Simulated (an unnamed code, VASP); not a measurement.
TiVC4N4 in VASP and in the unnamed code

```
CELL_PARAMETERS angstrom
5.90687 0.00000 0.00000
0.00000 5.90687 0.00000
0.00000 0.00000 5.90687
ATOMIC_POSITIONS crystal
Ti 0.00000 0.00000 0.00000
V 0.50000 0.50000 0.50000
C 0.18942 0.18942 0.18942
C 0.18942 0.81058 0.81058
C 0.81058 0.18942 0.81058
C 0.81058 0.81058 0.18942
N 0.30378 0.30378 0.30378
N 0.30378 0.69622 0.69622
N 0.69622 0.30378 0.69622
N 0.69622 0.69622 0.30378
```

Alike in both runs: task relaxation of cell and atoms; functional PBE; k mesh 4 × 4 × 4; occupations gaussian, width 0.1 eV; collinear spin.

```csv
,VASP,unnamed code
version,VASP 6.6.1,unnamed code
potentials or method,"VASP PAW PBE potentials, release 64 (Ti_sv, V_sv, C, N)","scalar-relativistic, plane waves, PAW"
plane-wave cutoff (eV),600,420
valence electrons in the cell,61,61
```

The unnamed code gave:

* gap on the k mesh at the Fermi level, each at its own relaxed structure (eV): none
* net moment per atom (μB): 0.01
* size of the moment on the site where the two differ most (μB): 0.69
* relaxed volume (Å³/atom): 21.11
* relaxed length of the cell vector where the two differ most in proportion (Å): 5.954

Q: Estimate VASP's values.

A: gap on the k mesh at the Fermi level, each at its own relaxed structure (eV): none; net moment per atom (μB): 0.01; size of the moment on the site where the two differ most (μB): 0.89; relaxed volume (Å³/atom): 21.14; relaxed length of the cell vector where the two differ most in proportion (Å): 5.957.

Site moments also hang on the region over which each program counts them. A gap of «none» marks a metal or a gap that the smearing closes. The unnamed code's warnings: seeded moment not kept.

Noted on VASP's run: the standard files for N, O and F lose accuracy on very short bonds.

How long it took:

|  | VASP | unnamed code |
| --- | --- | --- |
| wall time | not given | 134 s |
| run on | 1 core | 1 thread |
| processor | virtual AMD Turin | Intel Xeon Platinum 8259CL (Skylake/Cascade Lake) |
| launch command | `mpirun -np 1 vasp_std > vasp.out` | `dft run input.yaml --threads 1 --pin off --max-ram 2560MiB --backend cpu --events-out ev --progress --plain --runs-dir out` |

Each run was timed once on a shared host, so it is rough. The unnamed code's time covers its whole relaxation, of 6 steps. The unnamed code was a development build. These times show the scale of the cost.
